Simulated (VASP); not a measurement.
CaHF2:

```
CELL_PARAMETERS angstrom
1.21247 -3.32850 0.00000
0.00000 1.88508 -2.99925
3.96254 3.32850 0.00000
ATOMIC_POSITIONS crystal
Ca 0.00000 0.00000 0.00000
H 0.50000 0.50000 0.50000
F 0.41000 0.59000 0.23000
F 0.59000 0.41000 0.77000
```

| Item | Value |
| --- | --- |
| Program | VASP 6.6.1 |
| Task | relaxation of cell and atoms |
| Functional | r2SCAN |
| Potentials or basis | VASP PAW PBE potentials, release 64 (Ca_sv, H, F) |
| Cutoff | 600 eV |
| k mesh | 6 × 6 × 6 |
| Occupations | fermi-dirac, width 0.0181 eV |
| Spin | no spin polarisation |

At the start: pressure 7.2 GPa; volume 12.92 Å³/atom.

Task: How do energy, volume and symmetry change on relaxing?

Result: Over 11 steps the energy falls by 211.0 meV/atom and the volume is 13.93 Å³/atom (+7.9 %); space group R-3m (No. 166, to 0.1 Å) before and after.

The path:
| step | energy change (eV) | largest force (eV/Å) | pressure (GPa) | volume (Å³) |
| --- | --- | --- | --- | --- |
| 1 | 0.0000 | 0.1503 | 7.17 | 51.66 |
| 2 | -0.3644 | 0.2685 | 0.64 | 56.02 |
| 3 | -0.5830 | 0.0724 | -4.47 | 63.01 |
| 4 | -0.6619 | 1.7421 | -0.56 | 60.51 |
| 5 | -0.6851 | 1.0240 | -2.04 | 61.27 |
| 6 | -0.8013 | 0.5969 | -0.92 | 58.20 |
| 7 | -0.8390 | 0.1327 | 1.39 | 54.47 |
| 8 | -0.8409 | 0.1972 | 1.00 | 55.02 |
| 9 | -0.8398 | 0.2560 | -0.77 | 56.10 |
| 10 | -0.8437 | 0.0220 | 0.18 | 55.51 |
| 11 | -0.8441 | 0.0032 | -0.01 | 55.73 |

Final structure:
```
Ca H F
1.0
     1.37830   -3.78376    0.00000
     0.00000    2.14291   -3.40948
     3.18587    3.30342   -0.30190
Ca H F
1 1 2
Cartesian
  0.0000 0.0000 0.0000
  2.2821 0.8313 -1.8557
  1.2104 0.4409 -2.1010
  3.3537 1.2216 -1.6103
```

Caveat: the PAW data sets were made with another functional, which shifts forces and pressure a little; an odd number of electrons without spin polarisation forces a metal; a magnetic or distorted state may lie lower.

Cost: the r2SCAN cell relaxation behind this (4 atoms in its input) took 21 min of wall time on one MPI rank of Intel Xeon Platinum 8259CL (Skylake/Cascade Lake). The command was `mpirun -np 1 vasp_std > vasp.out`. The host was shared with other jobs, which can slow a run.
